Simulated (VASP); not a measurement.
**NiSeO: relaxation of cell and atoms with PBE**

System: NiSeO, a slab with vacuum.

```xyz
3
Lattice="3.1487 0.0000 0.0000 -1.5744 2.7269 0.0000 0.0000 0.0000 18.0000" Properties=species:S:1:pos:R:3 pbc="T T T"
Ni    0.0000    0.0000    9.0000
O     0.0000    1.8179   10.2794
Se    1.5744    0.9090    7.7206
```

```
Program                : VASP 6.6.1
Task                   : relaxation of cell and atoms
Functional             : PBE
Potentials or basis    : VASP PAW PBE potentials, release 64 (Ni, O, Se)
Cutoff                 : 700 eV
k mesh                 : 12 × 12 × 1
Occupations            : fermi-dirac, width 0.02 eV
Spin                   : no spin polarisation
Dipole correction      : yes
Further INCAR settings : ALGO = Normal; EDIFF = 1e-07; NELMDL = -8; IBRION = 2; EDIFFG = -0.005; NSW = 80; ISIF = 3
```

```yaml
Relaxed_cell: a = 3.135 Å, b = 3.135 Å, c = 18.000 Å, α = 90.00°, β = 90.00°, γ = 120.00°
Space_group_after_relaxing_to_0.1_Å: P3m1 (No. 156)
Energy_gained_by_relaxing: 278.4 meV/atom
Ionic_steps: 19
Largest_force_after_relaxing: 0.004 eV/Å
Band_gap_on_the_k_mesh: zero (bands 11 and 12 overlap by 0.28 eV)
```

Forces on the atoms (eV/Å):
```
Ni   0.000  0.000  0.000
O    0.000  0.000  0.004
Se   0.000  0.000 -0.004
```

Step by step:
```csv
step,energy change (eV),largest force (eV/Å),pressure (GPa),volume (Å³)
1,0.0000,4.2618,-0.51,154.55
2,-0.7241,1.0447,-2.37,158.25
3,-0.7299,0.9113,-2.43,158.71
4,-0.7840,0.8618,1.43,146.35
5,-0.8238,0.4476,-0.28,150.93
6,-0.8321,0.0922,-0.06,150.33
7,-0.8322,0.0760,-0.03,150.26
8,-0.8327,0.0639,-0.01,150.50
9,-0.8339,0.0413,0.04,151.22
10,-0.8344,0.1234,0.16,152.66
11,-0.8346,0.0857,0.12,152.15
12,-0.8349,0.0658,0.07,152.56
13,-0.8352,0.0524,0.02,152.94
14,-0.8352,0.0192,-0.08,153.71
15,-0.8353,0.0346,-0.04,153.35
16,-0.8353,0.0373,-0.04,153.29
17,-0.8353,0.0167,-0.02,153.25
18,-0.8353,0.0073,0.00,153.21
19,-0.8353,0.0043,-0.01,153.22
```

Final structure:
```
Ni O Se
1.0
     3.13516    0.00000    0.00000
    -1.56758    2.71513    0.00000
     0.00000    0.00000   18.00000
Ni O Se
1 1 1
Direct
  0.00000 0.00000 0.51189
  0.33333 0.66667 0.55809
  0.66667 0.33333 0.43002
```

Levels at points of the mesh, in eV from the Fermi level:
| k point | band 7 | band 8 | band 9 | band 10 | band 11 | band 12 | band 13 | band 14 | band 15 |
| --- | --- | --- | --- | --- | --- | --- | --- | --- | --- |
| (0.00, 0.00, 0.00) | -2.10 | -2.10 | -0.32 | 0.05 | 0.05 | 2.44 | 2.44 | 4.06 | 5.59 |
| (0.50, 0.00, 0.00) | -2.90 | -2.28 | -1.51 | -1.45 | -0.87 | 0.98 | 1.62 | 5.45 | 6.92 |

Run time: 14 min on 1 thread of Intel(R) Xeon(R) 6975P-C (Granite Rapids), on a shared host, peak memory 0.43 GiB.

Caveat: the relaxation moved the vacuum too, so the length across it says nothing of the material; the run has no spin polarisation; semilocal functionals often make such compounds metallic where correlation or magnetic order opens a gap, which also shifts bond lengths. Spin polarisation is off, so any magnetic state and its effect on volume and gap are missing.
